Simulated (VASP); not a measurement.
# Hf (P6_3/mmc) in VASP: single point with PBE

Aim: the single point of Hf with PBE.

Program: VASP 6.6.1. These are calculated values, not measurements. Logs are shortened: lines on timing, memory, paths and dates and some standing lists are left out, and cuts for length are marked.

### Step 1. The cell of the first run

The structure is hexagonal, space group P6_3/mmc (No. 194). The conventional cell has a = 3.205 Å, b = 3.205 Å, c = 5.067 Å, α = 90.00°, β = 90.00°, γ = 120.00°. Within 4.1 Å of Hf (site symmetry -6m2) lie 12 Hf at 3.14 to 3.21 Å.

### Step 2. Single point, PBE

INCAR reads:

```
SYSTEM = Hf
ALGO = Normal
EDIFF = 1E-6
ENCUT = 500
GGA = PE
GGA_COMPAT = .False.
ISIF = 2
ISMEAR = 0
LASPH = .True.
LCHARG = .False.
LREAL = .False.
LWAVE = .False.
NBANDS = 17
NELM = 120
PREC = Accurate
SIGMA = 0.1
```

KPOINTS reads:

```
k-points
0
Gamma
  15 15 8
  0 0 0
```

POSCAR reads:

```
Hf
1.0
    3.2050008922      0.0000000000      0.0000000000
   -1.6025004461      2.7756121918      0.0000000000
    0.0000000000      0.0000000000      5.0665808643
Hf
2
Direct
    0.3333333333      0.6666666667      0.2500000000
    0.6666666667      0.3333333333      0.7500000000
```

Potentials or basis: VASP PAW PBE potentials, release 64 (Hf_pv).

Launch:

```bash
$ cat potpaw_PBE.64/Hf_pv/POTCAR > POTCAR
$ mpirun -np 1 vasp_std > vasp.out
```

OUTCAR:

```text
SYSTEM = Hf
   EDIFF = 1E-6
   ENCUT = 500
   GGA = PE
   ISIF = 2
   ISMEAR = 0
   LASPH = .True.
   LREAL = .False.
   NELM = 120
   PREC = Accurate

 ion  position               nearest neighbor table
   1  0.333  0.667  0.250-   2 3.14   2 3.14   2 3.14   2 3.14   2 3.14   2 3.14
   2  0.667  0.333  0.750-   1 3.14   1 3.14   1 3.14   1 3.14   1 3.14   1 3.14

  LATTYP: Found a hexagonal cell.
 ALAT       =     3.2050008922
 C/A-ratio  =     1.5808360231

  Lattice vectors:

 A1 = (   3.2050008922,   0.0000000000,   0.0000000000)
 A2 = (  -1.6025004461,   2.7756121918,   0.0000000000)
 A3 = (   0.0000000000,   0.0000000000,   5.0665808643)

Analysis of symmetry for initial positions (statically):
=====================================================================
 Subroutine PRICEL returns:
 Original cell was already a primitive cell.

 Routine SETGRP: Setting up the symmetry group for a
 hexagonal supercell.

 Subroutine GETGRP returns: Found 24 space group operations
 (whereof 12 operations were pure point group operations)
 out of a pool of 24 trial point group operations.

The static configuration has the point symmetry D_3d.
 The point group associated with its full space group is D_6h.

Analysis of symmetry for dynamics (positions and initial velocities):
=====================================================================
 Subroutine PRICEL returns:
 Original cell was already a primitive cell.

 Routine SETGRP: Setting up the symmetry group for a
 hexagonal supercell.

 Subroutine GETGRP returns: Found 24 space group operations
 (whereof 12 operations were pure point group operations)
 out of a pool of 24 trial point group operations.

The dynamic configuration has the point symmetry D_3d.
 The point group associated with its full space group is D_6h.

 Subroutine INISYM returns: Found 24 space group operations
 (whereof 12 operations are pure point group operations),
 and found     1 'primitive' translations

----------------------------------------------------------------------------------------

                                     Primitive cell

  volume of cell :      45.0715

  direct lattice vectors                    reciprocal lattice vectors
     3.205000892  0.000000000  0.000000000     0.312012394  0.180140439  0.000000000
    -1.602500446  2.775612192  0.000000000     0.000000000  0.360280879  0.000000000
     0.000000000  0.000000000  5.066580864     0.000000000  0.000000000  0.197371763

  length of vectors
     3.205000892  3.205000892  5.066580864     0.360280879  0.360280879  0.197371763

  position of ions in fractional coordinates (direct lattice)
     0.333333333  0.666666667  0.250000000
     0.666666667  0.333333333  0.750000000

  ion indices of the primitive-cell ions
   primitive index   ion index
                 1           1
                 2           2

----------------------------------------------------------------------------------------

 KPOINTS: k-points

Automatic generation of k-mesh.
 Grid dimensions read from file:
 generate k-points for:   15   15    8

 Generating k-lattice:

  Cartesian coordinates                     Fractional coordinates (reciprocal lattice)
     0.020800826  0.012009363  0.000000000     0.066666667 -0.000000000  0.000000000
     0.000000000  0.024018725  0.000000000     0.000000000  0.066666667  0.000000000
     0.000000000  0.000000000  0.024671470     0.000000000  0.000000000  0.125000000

  Length of vectors
     0.024018725  0.024018725  0.024671470

  Shift w.r.t. Gamma in fractional coordinates (k-lattice)
     0.000000000  0.000000000  0.000000000

 Subroutine IBZKPT returns following result:
 ===========================================

 Found    135 irreducible k-points:

 Following reciprocal coordinates:
            Coordinates               Weight
  0.000000  0.000000  0.000000      1.000000
  0.066667 -0.000000  0.000000      6.000000
  0.133333  0.000000  0.000000      6.000000
  0.200000 -0.000000  0.000000      6.000000
  0.266667  0.000000  0.000000      6.000000
  0.333333 -0.000000  0.000000      6.000000
[... 16 lines left out ...]
  0.333333  0.200000  0.000000     12.000000
  0.400000  0.200000  0.000000      6.000000
 [... further k-points ...]
   k-points           NKPTS =    135   k-points in BZ     NKDIM =    135   number of bands    NBANDS=     17
   number of dos      NEDOS =    301   number of ions     NIONS =      2
   total plane-waves  NPLWV =  23040
   dimension x,y,z NGX =    24 NGY =   24 NGZ =   40
   dimension x,y,z NGXF=    48 NGYF=   48 NGZF=   80
   ions per type =               2
   NGX,Y,Z   is equivalent  to a cutoff of  12.45, 12.45, 13.12 a.u.
   NGXF,Y,Z  is equivalent  to a cutoff of  24.90, 24.90, 26.25 a.u.
 SYSTEM =  Hf
   PREC   = accura    normal or accurate (medium, high low for compatibility)
   ISTART =      0    job   : 0-new  1-cont  2-samecut
   ICHARG =      2    charge: 1-file 2-atom 10-const
   ISPIN  =      1    spin polarized calculation?
   LNONCOLLINEAR =      F non collinear calculations
   LSORBIT =      F    spin-orbit coupling
   LASPH  =      T    aspherical Exc in radial PAW
   ENCUT  =  500.0 eV  36.75 Ry    6.06 a.u.   5.84  5.84  9.24*2*pi/ulx,y,z
   NELM   =    120;   NELMIN=  2; NELMDL= -5     # of ELM steps
   EDIFF  = 0.1E-05   stopping-criterion for ELM
   LREAL  =      F    real-space projection
   EDIFFG = 0.1E-04   stopping-criterion for IOM
   NSW    =      0    number of steps for IOM
   IBRION =     -1    ionic relax: 0-MD 1-quasi-New 2-CG
   NFREE  =      0    steps in history (QN), initial steepest desc. (CG)
   ISIF   =      2    stress and relaxation
   ISYM   =      2    0-nonsym 1-usesym 2-fastsym
   POTIM  = 0.5000    time-step for ionic-motion
   TEBEG  =    0.0;   TEEND  =   0.0 temperature during run
   PSTRESS=    0.0 pullay stress
   NELECT =      20.0000    total number of electrons
   NUPDOWN=      -1.0000    fix difference up-down
   EMIN   =  10.00;   EMAX   =-10.00  energy-range for DOS
   EFERMI =   0.00;   METHOD = LEGACY
   ISMEAR =     0;   SIGMA  =   0.10  broadening in eV -4-tet -1-fermi 0-gaus
   EFERMI_NEDOS =   21; number of points for ismear=-14 and -15
   IALGO  =     38    algorithm
   IMIX   =      4    mixing-type and parameters
     AMIX     =   0.40;   BMIX     =  1.00
     AMIX_MAG =   1.60;   BMIX_MAG =  1.00
  volume/ion in A,a.u.               =      22.54       152.08
  Fermi-wavevector in a.u.,A,eV,Ry     =   1.248679  2.359661 21.214198  1.559200
  Thomas-Fermi vector in A             =   2.382755
   LORBIT       =      0    0 simple, 1 ext, 2 COOP (PROOUT), +10 PAW based schemes
   GGA     = PE    functional components
   LHFCALC =     F    Hartree Fock is set to
   AEXX    =    0.0000 exact exchange contribution
   IVDW    =     0    specifies the selected vdW correction
   LEPSILON=     F    determine dielectric tensor
   LRPA    =     F    only Hartree local field effects (RPA)
 non-spin polarized calculation
 Gauss-broadening in eV      SIGMA  =   0.10
  energy-cutoff  :      500.00
  volume of cell :       45.07
 maximum number of plane-waves:      1164
 NGX is ok and might be reduce to    24

 number of electron      20.0000005 magnetization

 Free energy of the ion-electron system (eV)
  ---------------------------------------------------
  ext. energy  EPLUGINS =         0.00000000
  ---------------------------------------------------
  free energy    TOTEN  =       -19.85373860 eV

  energy without entropy =      -19.84652905  energy(sigma->0) =      -19.85013383

 E-fermi :   4.8776     XC(G=0): -11.2500

 val. band max:        4.8543877773   @ k =   0.1333   0.0000   0.0000
 cond. band min:       4.9007456800   @ k =   0.1333   0.0667   0.2500
 fundamental gap:      0.0463579027
 Fermi energy:         4.8775999230

 k-point     1 :       0.0000    0.0000    0.0000
  band No.  band energies     occupation
      1     -26.2163      2.00000
      2     -25.4881      2.00000
      3     -25.4881      2.00000
      4     -25.3691      2.00000
      5     -25.3627      2.00000
      6     -25.3627      2.00000
[... 9 lines left out ...]
     16       7.4828      0.00000
     17      10.1602      0.00000

 k-point     2 :       0.0667   -0.0000    0.0000
  band No.  band energies     occupation
      1     -26.2050      2.00000
      2     -25.5121      2.00000
      3     -25.4962      2.00000
      4     -25.3881      2.00000
      5     -25.3743      2.00000
      6     -25.3659      2.00000
[... 9 lines left out ...]
     16       7.3538      0.00000
     17      10.2672      0.00000

 k-point     3 :       0.1333    0.0000    0.0000
  band No.  band energies     occupation
      1     -26.1722      2.00000
      2     -25.5797      2.00000
      3     -25.5186      2.00000
      4     -25.4585      2.00000
      5     -25.3900      2.00000
      6     -25.3754      2.00000
[... 9 lines left out ...]
     16       7.3313      0.00000
     17      10.5083      0.00000

 k-point     4 :       0.2000   -0.0000    0.0000
  band No.  band energies     occupation
      1     -26.1208      2.00000
      2     -25.6795      2.00000
      3     -25.5590      2.00000
      4     -25.5504      2.00000
      5     -25.4161      2.00000
      6     -25.3903      2.00000
[... 9 lines left out ...]
     16       7.8954      0.00000
     17      10.7735      0.00000

 k-point     5 :       0.2667    0.0000    0.0000
  band No.  band energies     occupation
      1     -26.0554      2.00000
      2     -25.7941      2.00000
      3     -25.6702      2.00000
      4     -25.5856      2.00000
      5     -25.4522      2.00000
      6     -25.4083      2.00000
[... 9 lines left out ...]
     16       8.6341      0.00000
     17      10.9928      0.00000

 k-point     6 :       0.3333   -0.0000    0.0000
  band No.  band energies     occupation
      1     -25.9830      2.00000
      2     -25.9035      2.00000
      3     -25.7728      2.00000
      4     -25.6184      2.00000
      5     -25.4966      2.00000
      6     -25.4262      2.00000
[... 9 lines left out ...]
     16       9.4795      0.00000
     17      11.1453      0.00000

 k-point     7 :       0.4000   -0.0000    0.0000
  band No.  band energies     occupation
      1     -25.9885      2.00000
      2     -25.9138      2.00000
      3     -25.8506      2.00000
      4     -25.6434      2.00000
      5     -25.5437      2.00000
      6     -25.4405      2.00000
[... 9 lines left out ...]
     16      10.3285      0.00000
     17      11.2360      0.00000

 k-point     8 :       0.4667   -0.0000    0.0000
  band No.  band energies     occupation
      1     -26.0348      2.00000
      2     -25.8925      2.00000
      3     -25.8662      2.00000
      4     -25.6570      2.00000
      5     -25.5793      2.00000
      6     -25.4484      2.00000
[... 9 lines left out ...]
     16      11.1793      0.00000
     17      11.2770      0.00000
[... 203 lines left out ...]
      1     -25.9670      2.00000
      2     -25.8894      2.00000
      3     -25.8473      2.00000
      4     -25.6782      2.00000
      5     -25.5612      2.00000
      6     -25.4984      2.00000
[... 9 lines left out ...]
     16      10.9496      0.00000
     17      11.1367      0.00000

 k-point    20 :       0.4000    0.1333    0.0000
  band No.  band energies     occupation
      1     -26.0087      2.00000
      2     -25.8698      2.00000
      3     -25.8403      2.00000
      4     -25.7040      2.00000
      5     -25.5993      2.00000
      6     -25.5093      2.00000
[... 9 lines left out ...]
     16      10.9700      0.00000
     17      11.7495      0.00000

 k-point    21 :       0.2000    0.2000    0.0000
  band No.  band energies     occupation
      1     -25.9640      2.00000
      2     -25.8433      2.00000
      3     -25.8269      2.00000
      4     -25.6195      2.00000
      5     -25.5087      2.00000
      6     -25.4990      2.00000
[... 9 lines left out ...]
     16      10.2098      0.00000
     17      10.8054      0.00000

 k-point    22 :       0.2667    0.2000    0.0000
  band No.  band energies     occupation
      1     -25.9173      2.00000
      2     -25.8950      2.00000
      3     -25.8506      2.00000
      4     -25.6749      2.00000
      5     -25.5569      2.00000
      6     -25.5397      2.00000
[... 9 lines left out ...]
     16      10.7859      0.00000
     17      11.1090      0.00000

 k-point    23 :       0.3333    0.2000    0.0000
  band No.  band energies     occupation
      1     -25.9672      2.00000
      2     -25.8513      2.00000
      3     -25.8321      2.00000
      4     -25.7293      2.00000
      5     -25.6056      2.00000
      6     -25.5656      2.00000
[... 9 lines left out ...]
     16      10.7693      0.00000
     17      11.6478      0.00000

 k-point    24 :       0.4000    0.2000    0.0000
  band No.  band energies     occupation
      1     -25.9846      2.00000
      2     -25.8448      2.00000
      3     -25.8016      2.00000
      4     -25.7558      2.00000
      5     -25.6312      2.00000
      6     -25.5744      2.00000
[... 9 lines left out ...]
     16      10.7626      0.00000
     17      11.2149      0.00000

 [... further k-points ...]

------------------------ aborting loop because EDIFF is reached ----------------------------------------

  FORCE on cell =-STRESS in cart. coord.  units (eV):
  Direction    XX          YY          ZZ          XY          YZ          ZX
  --------------------------------------------------------------------------------------
  -------------------------------------------------------------------------------------
  Total       -0.1168710     -0.1168710     -0.1389742      0.0000000     -0.0000000     -0.0000000
  in kB       -4.1544684     -4.1544684     -4.9401791      0.0000000     -0.0000000     -0.0000000
  external PRESSURE =      -4.4163720 kB  Pullay stress =       0.0000000 kB

 VOLUME and BASIS-vectors are now :
 -----------------------------------------------------------------------------
  energy-cutoff  :      500.00
  volume of cell :       45.07
      direct lattice vectors                 reciprocal lattice vectors
     3.205000892  0.000000000  0.000000000     0.312012394  0.180140439  0.000000000
    -1.602500446  2.775612192  0.000000000     0.000000000  0.360280879  0.000000000
     0.000000000  0.000000000  5.066580864     0.000000000  0.000000000  0.197371763

 POSITION                                       TOTAL-FORCE (eV/Angst)
 -----------------------------------------------------------------------------------
     -0.00000      1.85041      1.26665        -0.000000      0.000000      0.000000
      1.60250      0.92520      3.79994         0.000000     -0.000000      0.000000
 -----------------------------------------------------------------------------------
    total drift:                               -0.000000      0.000000     -0.000000

  FREE ENERGIE OF THE ION-ELECTRON SYSTEM (eV)
  ---------------------------------------------------
  free  energy   TOTEN  =       -19.8537386023 eV

  energy  without entropy=      -19.8465290478  energy(sigma->0) =      -19.85013383
```

It took 1.7 min on 1 thread of Intel Xeon 8481C, shared host; peak memory 0.21 GiB.

What came out:

```
Free energy            : -19.8537 eV
Pressure               : -0.4 GPa
Band gap on the k mesh : zero (bands 10 and 11 overlap by 1.61 eV)
```

Stress tensor (GPa, compression positive):
```
-0.42  0.00  0.00
 0.00 -0.42  0.00
 0.00  0.00 -0.49
```

Caveat: spin-orbit coupling is left out, which moves the levels of the heavy elements.

The gap in the log of VASP goes by the Fermi energy; the results here count the filled bands.